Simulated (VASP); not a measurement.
Wanted: the native input for a VASP 6.6.1 run.

* Task: single point
* Functional: PBEsol
* Potentials or basis: VASP PAW PBE potentials, release 64 (Al, Ni)
* Cutoff: 520 eV
* k mesh: 6 × 6 × 8
* Occupations: gaussian, width 0.1 eV
* Spin: no spin polarisation
* Dipole correction: no
* Further INCAR settings: LREAL = Auto; ALGO = Fast; EDIFF = 1e-06; NBANDS = 52

The structure of Al3Ni lies in POSCAR:

```
Al3Ni
1.0
    6.5891429777      0.0000000000      0.0000000000
    0.0000000000      7.3176414213      0.0000000000
    0.0000000000      0.0000000000      4.7625742910
Al Ni
12 4
Direct
    0.0099261621      0.2500000000      0.9149223052
    0.1711742343      0.4437332107      0.3661497430
    0.1711742343      0.0562667893      0.3661497430
    0.3288257657      0.5562667893      0.8661497430
    0.6711742343      0.4437332107      0.1338502570
    0.8288257657      0.9437332107      0.6338502570
    0.6711742343      0.0562667893      0.1338502570
    0.8288257657      0.5562667893      0.6338502570
    0.3288257657      0.9437332107      0.8661497430
    0.5099261621      0.2500000000      0.5850776948
    0.9900738379      0.7500000000      0.0850776948
    0.4900738379      0.7500000000      0.4149223052
    0.8707612757      0.2500000000      0.4424069748
    0.3707612757      0.2500000000      0.0575930252
    0.1292387243      0.7500000000      0.5575930252
    0.6292387243      0.7500000000      0.9424069748
```

One way to write it, as run:

INCAR

```
ALGO     = Fast           # electronic algorithm
EDIFF    = 1E-6           # SCF threshold, eV
ENCUT    = 520            # plane-wave cutoff, eV
GGA      = PS             # functional
ISIF     = 2              # what is computed and relaxed
ISMEAR   = 0              # smearing method
LASPH    = T              # aspherical terms in the spheres
LCHARG   = F              # write CHGCAR
LREAL    = Auto         
LWAVE    = F              # write WAVECAR
NBANDS   = 52             # bands
NELM     = 100            # most SCF steps
PREC     = Accurate       # precision mode
SIGMA    = 0.1            # smearing width, eV
```

KPOINTS

```
k-points
0
Gamma
  6 6 8
```

Potentials or basis: VASP PAW PBE potentials, release 64 (Al, Ni).

Command:

```bash
$ cat potpaw_PBE.64/Al/POTCAR potpaw_PBE.64/Ni/POTCAR > POTCAR
$ mpirun -np 1 vasp_std > vasp.out
```

Results of the run:

```
Pressure               : 0.1 GPa
Largest force          : 0.012 eV/Å
Band gap on the k mesh : zero (bands 38 and 39 overlap by 1.86 eV)
```

Caveat: the PAW data sets were made with another functional, which shifts forces and pressure a little.

Wall time 40 min on 1 thread of Oxide Virtual Turin-like Processor, with other jobs on the host, peak memory 0.65 GiB.
